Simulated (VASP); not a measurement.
# Au (P6_3/mmc) in VASP: notebook, part 2 of 2

VASP 6.6.1. The steps go on from the part before.

### 5 Single point, PBEsol (strain +0.015 along x and y, +0.015 along z)

File INCAR:

```
SYSTEM = Au
PREC = Accurate ; ENCUT = 520
EDIFF = 1E-6 ; ISMEAR = 0
SIGMA = 0.15 ; LREAL = .FALSE.
LASPH = .TRUE. ; NELM = 60
ALGO = Fast ; ISIF = 2
LWAVE = .FALSE. ; LCHARG = .TRUE.
GGA = PS ; LELF = .TRUE.
LVHAR = .TRUE. ; NBANDS = 18
```

File KPOINTS:

```
Automatic mesh
0
G
  18 18 10
  0 0 0
```

File POSCAR:

```
Au
1.0
    2.9434983866      0.0000000000      0.0000000000
   -1.4717491933      2.5491443788      0.0000000000
    0.0000000000      0.0000000000      4.9532000000
Au
2
Direct
    0.3333333333      0.6666666667      0.7500000000
    0.6666666667      0.3333333333      0.2500000000
```

Potentials or basis: VASP PAW PBE potentials, release 64 (Au).

Command:

```sh
$ cat potpaw_PBE.64/Au/POTCAR > POTCAR
$ mpirun -np 1 vasp_std > vasp.out
```

OUTCAR:

```text
SYSTEM = Au
   PREC = Accurate
   ENCUT = 520
   EDIFF = 1E-6
   ISMEAR = 0
   LREAL = .FALSE.
   LASPH = .TRUE.
   NELM = 60
   ISIF = 2
   GGA = PS

 ion  position               nearest neighbor table
   1  0.333  0.667  0.750-   2 3.00   2 3.00   2 3.00   2 3.00   2 3.00   2 3.00
   2  0.667  0.333  0.250-   1 3.00   1 3.00   1 3.00   1 3.00   1 3.00   1 3.00

  LATTYP: Found a hexagonal cell.
 ALAT       =     2.9434983866
 C/A-ratio  =     1.6827595430

  Lattice vectors:

 A1 = (   2.9434983866,   0.0000000000,   0.0000000000)
 A2 = (  -1.4717491933,   2.5491443788,   0.0000000000)
 A3 = (   0.0000000000,   0.0000000000,   4.9532000000)

Analysis of symmetry for initial positions (statically):
=====================================================================
 Subroutine PRICEL returns:
 Original cell was already a primitive cell.

 Routine SETGRP: Setting up the symmetry group for a
 hexagonal supercell.

 Subroutine GETGRP returns: Found 24 space group operations
 (whereof 12 operations were pure point group operations)
 out of a pool of 24 trial point group operations.

The static configuration has the point symmetry D_3d.
 The point group associated with its full space group is D_6h.

Analysis of symmetry for dynamics (positions and initial velocities):
=====================================================================
 Subroutine PRICEL returns:
 Original cell was already a primitive cell.

 Routine SETGRP: Setting up the symmetry group for a
 hexagonal supercell.

 Subroutine GETGRP returns: Found 24 space group operations
 (whereof 12 operations were pure point group operations)
 out of a pool of 24 trial point group operations.

The dynamic configuration has the point symmetry D_3d.
 The point group associated with its full space group is D_6h.

 Subroutine INISYM returns: Found 24 space group operations
 (whereof 12 operations are pure point group operations),
 and found     1 'primitive' translations

[... 115 lines left out ...]
  volume/ion in A,a.u.               =      18.58       125.40
  Fermi-wavevector in a.u.,A,eV,Ry     =   1.374573  2.597566 25.707527  1.889450
  Thomas-Fermi vector in A             =   2.499987
   LORBIT       =      0    0 simple, 1 ext, 2 COOP (PROOUT), +10 PAW based schemes
   GGA     = PS    functional components
   LHFCALC =     F    Hartree Fock is set to
   AEXX    =    0.0000 exact exchange contribution
   IVDW    =     0    specifies the selected vdW correction
   LEPSILON=     F    determine dielectric tensor
   LRPA    =     F    only Hartree local field effects (RPA)
 non-spin polarized calculation
 RMM-DIIS sequential band-by-band and
 Gauss-broadening in eV      SIGMA  =   0.15
  energy-cutoff  :      520.00
  volume of cell :       37.17
 maximum number of plane-waves:      1027
 NGX is ok and might be reduce to    24

 number of electron      21.9999997 magnetization

 Free energy of the ion-electron system (eV)
  ---------------------------------------------------
  ext. energy  EPLUGINS =         0.00000000
  ---------------------------------------------------
  free energy    TOTEN  =        -7.70706379 eV

  energy without entropy =       -7.69767754  energy(sigma->0) =       -7.70237067

 E-fermi :   7.8526     XC(G=0): -12.3759

 val. band max:        7.8307161618   @ k =   0.2222   0.1111   0.3000
 cond. band min:       7.8536221462   @ k =   0.3889   0.0000   0.4000
 fundamental gap:      0.0229059843
 Fermi energy:         7.8525918564

 k-point     1 :       0.0000    0.0000    0.0000
  band No.  band energies     occupation
      1      -1.1378      2.00000
      2       1.2277      2.00000
      3       3.4970      2.00000
      4       3.7543      2.00000
      5       3.7543      2.00000
      6       4.0193      2.00000
[... 481 lines left out ...]
      5       3.9530      2.00000
      6       4.0601      2.00000
[... 10 lines left out ...]
     17      19.4630      0.00000
     18      22.2663      0.00000

 [... further k-points ...]

------------------------ aborting loop because EDIFF is reached ----------------------------------------

  FORCE on cell =-STRESS in cart. coord.  units (eV):
  Direction    XX          YY          ZZ          XY          YZ          ZX
  --------------------------------------------------------------------------------------
  -------------------------------------------------------------------------------------
  Total       -2.7543223     -2.7543223     -2.6417509      0.0000000      0.0000000      0.0000000
  in kB     -118.7356776   -118.7356776   -113.8828557      0.0000000      0.0000000      0.0000000
  external PRESSURE =    -117.1180703 kB  Pullay stress =       0.0000000 kB

 VOLUME and BASIS-vectors are now :
 -----------------------------------------------------------------------------
  energy-cutoff  :      520.00
  volume of cell :       37.17
      direct lattice vectors                 reciprocal lattice vectors
     2.943498387  0.000000000  0.000000000     0.339731798  0.196144245  0.000000000
    -1.471749193  2.549144379  0.000000000     0.000000000  0.392288490  0.000000000
     0.000000000  0.000000000  4.953200000     0.000000000  0.000000000  0.201889687

 POSITION                                       TOTAL-FORCE (eV/Angst)
 -----------------------------------------------------------------------------------
     -0.00000      1.69943      3.71490         0.000000      0.000000      0.000000
      1.47175      0.84971      1.23830         0.000000     -0.000000      0.000000
 -----------------------------------------------------------------------------------
    total drift:                               -0.000000      0.000000     -0.000000

  FREE ENERGIE OF THE ION-ELECTRON SYSTEM (eV)
  ---------------------------------------------------
  free  energy   TOTEN  =        -7.7070637896 eV

  energy  without entropy=       -7.6976775408  energy(sigma->0) =       -7.70237067
```

Wall time 1.7 min (1 thread of AMD EPYC 7R13 (Zen 3), shared host); peak memory 0.21 GiB.

What came out:

```yaml
Free_energy: -7.7071 eV
Pressure: -11.7 GPa
Band_gap_on_the_k_mesh: zero (bands 11 and 12 overlap by 6.31 eV)
```

Stress tensor (GPa, compression positive):
```
-11.87   0.00   0.00
  0.00 -11.87   0.00
  0.00   0.00 -11.39
```

Caveat: the cell differs from its parent crystal (strain +0.015 along x and y, +0.015 along z); the cell stands under tension; the PAW data sets were made with another functional, which shifts forces and pressure a little; spin-orbit coupling is left out, which moves the levels of the heavy elements.

### 6 The runs side by side

| cell | further INCAR settings | gap on the mesh (eV) | pressure (GPa) |
| --- | --- | --- | --- |
| a = 2.987, b = 2.987, c = 4.734 Å, angles 90.0, 90.0, 120.0°, 2 atoms | ALGO = Fast; EDIFF = 1e-07; NBANDS = 18 | none | -9.9 |
| a = 2.943, b = 2.943, c = 4.880 Å, angles 90.0, 90.0, 120.0°, 2 atoms | ALGO = Fast; EDIFF = 1e-06; NBANDS = 18 | none | -10.2 |
| a = 2.987, b = 2.987, c = 4.807 Å, angles 90.0, 90.0, 120.0°, 2 atoms | ALGO = Fast; EDIFF = 1e-06; NBANDS = 18 | none | -11.6 |
| a = 2.943, b = 2.943, c = 4.953 Å, angles 90.0, 90.0, 120.0°, 2 atoms | ALGO = Fast; EDIFF = 1e-06; NBANDS = 18 | none | -11.7 |

Alike in all rows: task single point; level PBEsol; potentials or basis VASP PAW PBE potentials, release 64 (Au); no spin polarisation; k mesh 18 × 18 × 10; cutoff (eV) 520; smearing gaussian 0.15 eV.

Caveats: the cell stands under tension; the PAW data sets were made with another functional, which shifts forces and pressure a little; spin-orbit coupling is left out, which moves the levels of the heavy elements.

Total energies depend on the potentials used, so only differences within one code and one set of settings carry meaning.

The gap in the log of VASP goes by the Fermi energy; the results here count the filled bands.